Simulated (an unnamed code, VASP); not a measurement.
## P: VASP beside the unnamed code

```
P
1.0
     5.60751    0.00000    0.00000
     0.00000    5.60751    0.00000
     0.00000    0.00000    5.65735
P
5
Cartesian
  0.0000 1.1795 3.6223
  1.1795 0.0000 2.0351
  4.4280 0.0000 2.0351
  0.0000 4.4280 3.6223
  0.0000 0.0000 0.0000
```

Alike in both runs: task relaxation of cell and atoms; functional PBE; k mesh 8 × 8 × 8; occupations gaussian, width 0.1 eV; no spin polarisation.

|  | VASP | unnamed code |
| --- | --- | --- |
| version | VASP 6.6.1 | unnamed code |
| potentials or method | VASP PAW PBE potentials, release 64 (P) | scalar-relativistic, plane waves, PAW |
| plane-wave cutoff (eV) | 500 | 420 |
| valence electrons in the cell | 25 | 25 |

VASP gave:

* gap on the k mesh at the Fermi level, each at its own relaxed structure (eV): none
* relaxed volume (Å³/atom): 35.88
* relaxed length of the cell vector where the two differ most in proportion (Å): 5.557

Task: What did the unnamed code give for the same quantities?

Result: gap on the k mesh at the Fermi level, each at its own relaxed structure (eV): none; relaxed volume (Å³/atom): 35.85; relaxed length of the cell vector where the two differ most in proportion (Å): 5.553.

A gap of «none» marks a metal or a gap that the smearing closes.

Run times:

|  | VASP | unnamed code |
| --- | --- | --- |
| wall time | not given | 136 s |
| run on | 1 core | 1 thread |
| processor | Intel Xeon Platinum 8488C (Sapphire Rapids) | Intel Xeon Platinum 8259CL (Skylake/Cascade Lake) |
| launch command | `mpirun -np 1 vasp_std > vasp.out` | `dft run input.yaml --threads 1 --pin off --max-ram 2560MiB --backend cpu --events-out ev --progress --plain --runs-dir out` |

Each time is that of a single run on a host shared with other jobs, which can slow it. The unnamed code's time covers its whole relaxation, of 6 steps. The unnamed code was a development build. These times show the scale of the cost.
